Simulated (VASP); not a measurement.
# F (P6_3/mmc) in VASP: further runs, part 2 of 2

VASP 6.6.1. Earlier steps stand in the parts before.

## 4. Relaxation of shape and atoms at fixed volume, PBE

This run uses another cell than the first one, of 7.96 Å³/atom.

INCAR

```
ALGO = Normal
EDIFF = 1E-6
EDIFFG = -0.005
ENCUT = 600
GGA = PE
IBRION = 2
ISIF = 4
ISMEAR = -1
LASPH = True
LCHARG = False
LREAL = False
LWAVE = False
NELM = 100
NSW = 50
PREC = Accurate
SIGMA = 0.05
```

KPOINTS

```
k-points
0
Gamma
  18 18 10
```

POSCAR

```
F
1.0
    2.6354131832      0.0000000000      0.0000000000
   -1.3177065916      2.2823347661      0.0000000000
    0.0000000000      0.0000000000      2.6460559499
F
2
Direct
    0.3333333333      0.6666666667      0.2500000000
    0.6666666667      0.3333333333      0.7500000000
```

Potentials or basis: VASP PAW PBE potentials, release 64 (F).

Run with:

```
$ cat potpaw_PBE.64/F/POTCAR > POTCAR
$ mpirun -np 1 vasp_std > vasp.out
```

OUTCAR:

```text
EDIFF = 1E-6
   EDIFFG = -0.005
   ENCUT = 600
   GGA = PE
   IBRION = 2
   ISIF = 4
   ISMEAR = -1
   LASPH = True
   LREAL = False
   NELM = 100
   NSW = 50
   PREC = Accurate

 ion  position               nearest neighbor table
   1  0.333  0.667  0.250-
   2  0.667  0.333  0.750-

  LATTYP: Found a hexagonal cell.
 ALAT       =     2.6354131832
 C/A-ratio  =     1.0040383674

  Lattice vectors:

 A1 = (   2.6354131832,   0.0000000000,   0.0000000000)
 A2 = (  -1.3177065916,   2.2823347661,   0.0000000000)
 A3 = (   0.0000000000,   0.0000000000,   2.6460559499)

Analysis of symmetry for initial positions (statically):
=====================================================================
 Subroutine PRICEL returns:
 Original cell was already a primitive cell.

 Routine SETGRP: Setting up the symmetry group for a
 hexagonal supercell.

 Subroutine GETGRP returns: Found 24 space group operations
 (whereof 12 operations were pure point group operations)
 out of a pool of 24 trial point group operations.

The static configuration has the point symmetry D_3d.
 The point group associated with its full space group is D_6h.

Analysis of symmetry for dynamics (positions and initial velocities):
=====================================================================
 Subroutine PRICEL returns:
 Original cell was already a primitive cell.

 Routine SETGRP: Setting up the symmetry group for a
 hexagonal supercell.

 Subroutine GETGRP returns: Found 24 space group operations
 (whereof 12 operations were pure point group operations)
 out of a pool of 24 trial point group operations.

The dynamic configuration has the point symmetry D_3d.
 The point group associated with its full space group is D_6h.

 Subroutine INISYM returns: Found 24 space group operations
 (whereof 12 operations are pure point group operations),
 and found     1 'primitive' translations

----------------------------------------------------------------------------------------

                                     Primitive cell

  volume of cell :      15.9157

  direct lattice vectors                    reciprocal lattice vectors
     2.635413183  0.000000000  0.000000000     0.379447142  0.219073910  0.000000000
    -1.317706592  2.282334766  0.000000000     0.000000000  0.438147819  0.000000000
     0.000000000  0.000000000  2.646055950     0.000000000  0.000000000  0.377920958

  length of vectors
     2.635413183  2.635413183  2.646055950     0.438147819  0.438147819  0.377920958

  position of ions in fractional coordinates (direct lattice)
     0.333333333  0.666666667  0.250000000
     0.666666667  0.333333333  0.750000000

  ion indices of the primitive-cell ions
   primitive index   ion index
                 1           1
                 2           2

[... 54 lines left out ...]
   number of dos      NEDOS =    301   number of ions     NIONS =      2
   total plane-waves  NPLWV =  13824
   dimension x,y,z NGX =    24 NGY =   24 NGZ =   24
   dimension x,y,z NGXF=    48 NGYF=   48 NGZF=   48
   ions per type =               2
   NGX,Y,Z   is equivalent  to a cutoff of  15.14, 15.14, 15.08 a.u.
   NGXF,Y,Z  is equivalent  to a cutoff of  30.28, 30.28, 30.16 a.u.
 SYSTEM =  unknown system
   PREC   = accura    normal or accurate (medium, high low for compatibility)
   ISTART =      0    job   : 0-new  1-cont  2-samecut
   ICHARG =      2    charge: 1-file 2-atom 10-const
   ISPIN  =      1    spin polarized calculation?
   LNONCOLLINEAR =      F non collinear calculations
   LSORBIT =      F    spin-orbit coupling
   LASPH  =      T    aspherical Exc in radial PAW
   ENCUT  =  600.0 eV  44.10 Ry    6.64 a.u.   5.26  5.26  5.28*2*pi/ulx,y,z
   NELM   =    100;   NELMIN=  2; NELMDL= -5     # of ELM steps
   EDIFF  = 0.1E-05   stopping-criterion for ELM
   LREAL  =      F    real-space projection
   EDIFFG = -.5E-02   stopping-criterion for IOM
   NSW    =     50    number of steps for IOM
   IBRION =      2    ionic relax: 0-MD 1-quasi-New 2-CG
   NFREE  =      1    steps in history (QN), initial steepest desc. (CG)
   ISIF   =      4    stress and relaxation
   ISYM   =      2    0-nonsym 1-usesym 2-fastsym
   POTIM  = 0.5000    time-step for ionic-motion
   TEBEG  =    0.0;   TEEND  =   0.0 temperature during run
   PSTRESS=    0.0 pullay stress
   NELECT =      14.0000    total number of electrons
   NUPDOWN=      -1.0000    fix difference up-down
   EMIN   =  10.00;   EMAX   =-10.00  energy-range for DOS
   EFERMI =   0.00;   METHOD = LEGACY
   ISMEAR =    -1;   SIGMA  =   0.05  broadening in eV -4-tet -1-fermi 0-gaus
   EFERMI_NEDOS =   21; number of points for ismear=-14 and -15
   IALGO  =     38    algorithm
   IMIX   =      4    mixing-type and parameters
     AMIX     =   0.40;   BMIX     =  1.00
     AMIX_MAG =   1.60;   BMIX_MAG =  1.00
  volume/ion in A,a.u.               =       7.96        53.70
  Fermi-wavevector in a.u.,A,eV,Ry     =   1.568587  2.964199 33.476641  2.460464
  Thomas-Fermi vector in A             =   2.670596
   LORBIT       =      0    0 simple, 1 ext, 2 COOP (PROOUT), +10 PAW based schemes
   GGA     = PE    functional components
   LHFCALC =     F    Hartree Fock is set to
   AEXX    =    0.0000 exact exchange contribution
   IVDW    =     0    specifies the selected vdW correction
   LEPSILON=     F    determine dielectric tensor
   LRPA    =     F    only Hartree local field effects (RPA)
 conjugate gradient relaxation of ions
 non-spin polarized calculation
  energy-cutoff  :      600.00
  volume of cell :       15.92
 maximum number of plane-waves:       546
 NGX is ok and might be reduce to    24

--------------------------------------- Ionic step        1  -------------------------------------------

 number of electron      14.0000002 magnetization

 Free energy of the ion-electron system (eV)
  ---------------------------------------------------
  ext. energy  EPLUGINS =         0.00000000
  ---------------------------------------------------
  free energy    TOTEN  =        -1.50383961 eV

  energy without entropy =       -1.48105800  energy(sigma->0) =       -1.49244881

------------------------ aborting loop because EDIFF is reached ----------------------------------------

  FORCE on cell =-STRESS in cart. coord.  units (eV):
  Direction    XX          YY          ZZ          XY          YZ          ZX
  --------------------------------------------------------------------------------------
  -------------------------------------------------------------------------------------
  Total        2.9618606      2.9618606      4.3705799      0.0000000     -0.0000000      0.0000000
  in kB      298.1591285    298.1591285    439.9694880      0.0000000     -0.0000000      0.0000000
  external PRESSURE =     345.4292484 kB  Pullay stress =       0.0000000 kB
[... 95 lines left out ...]
--------------------------------------- Ionic step        4  -------------------------------------------

 number of electron      13.9999986 magnetization

 Free energy of the ion-electron system (eV)
  ---------------------------------------------------
  ext. energy  EPLUGINS =         0.00000000
  ---------------------------------------------------
  free energy    TOTEN  =        -1.57287095 eV

  energy without entropy =       -1.54819841  energy(sigma->0) =       -1.56053468

 E-fermi :  -0.5300     XC(G=0): -11.5795

 val. band max:       -0.5332481915   @ k =   0.3333   0.1667   0.0000
 cond. band min:      -0.5279802446   @ k =   0.1667   0.0000   0.1000
 fundamental gap:      0.0052679469
 Fermi energy:        -0.5299713180

 k-point     1 :       0.0000    0.0000    0.0000
  band No.  band energies     occupation
      1     -24.7218      2.00000
      2     -19.7875      2.00000
      3      -5.8432      2.00000
      4      -2.5919      2.00000
      5      -2.5919      2.00000
      6      -0.6244      1.73713
      7      -0.6244      1.73713
      8       0.3797      0.00000
      9      14.4884      0.00000
     10      19.5929      0.00000
     11      29.8024      0.00000
[... 309 lines left out ...]
 k-point    24 :       0.3889    0.1111    0.0000
  band No.  band energies     occupation
      1     -22.5853      2.00000
      2     -20.9739      2.00000
      3      -5.3705      2.00000
      4      -3.7435      2.00000
      5      -3.6803      2.00000
      6      -2.4590      2.00000
      7      -1.7054      2.00000
      8      -0.3996      0.13729
      9      18.1914      0.00000
     10      22.5113      0.00000
     11      23.1798      0.00000

 [... further k-points ...]

------------------------ aborting loop because EDIFF is reached ----------------------------------------

  FORCE on cell =-STRESS in cart. coord.  units (eV):
  Direction    XX          YY          ZZ          XY          YZ          ZX
  --------------------------------------------------------------------------------------
  -------------------------------------------------------------------------------------
  Total        2.8102841      2.8102841      2.8234138     -0.0000000      0.0000000      0.0000000
  in kB      282.9005110    282.9005110    284.2222250     -0.0000000      0.0000000      0.0000000
  external PRESSURE =     283.3410824 kB  Pullay stress =       0.0000000 kB
[... 17 lines left out ...]
  FREE ENERGIE OF THE ION-ELECTRON SYSTEM (eV)
  ---------------------------------------------------
  free  energy   TOTEN  =        -1.5728709543 eV

  energy  without entropy=       -1.5481984121  energy(sigma->0) =       -1.56053468

 reached required accuracy - stopping structural energy minimisation
```

OSZICAR:

```text
N       E                     dE             d eps       ncg     rms          rms(c)
DAV:   1     0.698842516173E+02    0.69884E+02   -0.10276E+04  5079   0.146E+03
DAV:   2     0.287985465075E+00   -0.69596E+02   -0.67573E+02  5757   0.291E+02
DAV:   3    -0.153261632571E+01   -0.18206E+01   -0.17879E+01  5661   0.440E+01
DAV:   4    -0.153883278386E+01   -0.62165E-02   -0.62157E-02  5343   0.294E+00
[... 28 lines left out ...]
DAV:   2    -0.157291731953E+01    0.21121E-03   -0.23406E-04  5133   0.136E-01    0.748E-02
DAV:   3    -0.157287191924E+01    0.45400E-04   -0.91023E-05  5451   0.768E-02    0.100E-02
DAV:   4    -0.157286929085E+01    0.26284E-05   -0.18892E-06  4081   0.157E-02    0.234E-03
DAV:   5    -0.157287053576E+01   -0.12449E-05   -0.73021E-08  2586   0.340E-03    0.789E-04
DAV:   6    -0.157287095434E+01   -0.41858E-06   -0.62126E-08  2502   0.308E-03
   4 F= -.15728710E+01 E0= -.15605347E+01  d E =-.690313E-01
```

Wall time 46 s (1 thread of Intel Xeon Platinum 8488C (Sapphire Rapids), shared host); peak memory 0.15 GiB.

Results:

```
Free energy               : -1.5729 eV
Energy gained by relaxing : 34.5 meV/atom
Ionic steps               : 4
Pressure after relaxing   : 28.3 GPa
Band gap on the k mesh    : zero (bands 7 and 8 overlap by 1.84 eV)
```

Step by step:
| step | energy change (eV) | largest force (eV/Å) | pressure (GPa) | volume (Å³) |
| --- | --- | --- | --- | --- |
| 1 | 0.0000 | 0.0000 | 34.54 | 15.92 |
| 2 | -0.0289 | 0.0000 | 32.89 | 15.92 |
| 3 | -0.0690 | 0.0000 | 28.19 | 15.92 |
| 4 | -0.0690 | 0.0000 | 28.33 | 15.92 |

Final structure:
```yaml
crystal:
  lattice:
    - [2.52324, 0.00000, 0.00000]
    - [-1.26162, 2.18519, 0.00000]
    - [0.00000, 0.00000, 2.88656]
  atoms:
    - { symbol: F, position: [0.33333, 0.66667, 0.25000] }
    - { symbol: F, position: [0.66667, 0.33333, 0.75000] }
```

## 5. The runs side by side

```tsv
cell	gap on the mesh (eV)	pressure (GPa)
relaxed from a = 2.377, b = 2.377, c = 2.386 Å, angles 90.0, 90.0, 120.0°, 2 atoms	none	127.9
relaxed from a = 2.513, b = 2.513, c = 2.523 Å, angles 90.0, 90.0, 120.0°, 2 atoms	none	61.0
relaxed from a = 2.635, b = 2.635, c = 2.646 Å, angles 90.0, 90.0, 120.0°, 2 atoms	none	28.3
```

Alike in all rows: task relaxation of shape and atoms at fixed volume; level PBE; potentials or basis VASP PAW PBE potentials, release 64 (F); no spin polarisation; k mesh 18 × 18 × 10; cutoff (eV) 600; smearing fermi-dirac 0.05 eV.

Caveats: a cell axis changed by over 15 % at a fixed basis, so the end point is rough (at least some runs).

Total energies depend on the potentials used, so only differences within one code and one set of settings carry meaning.
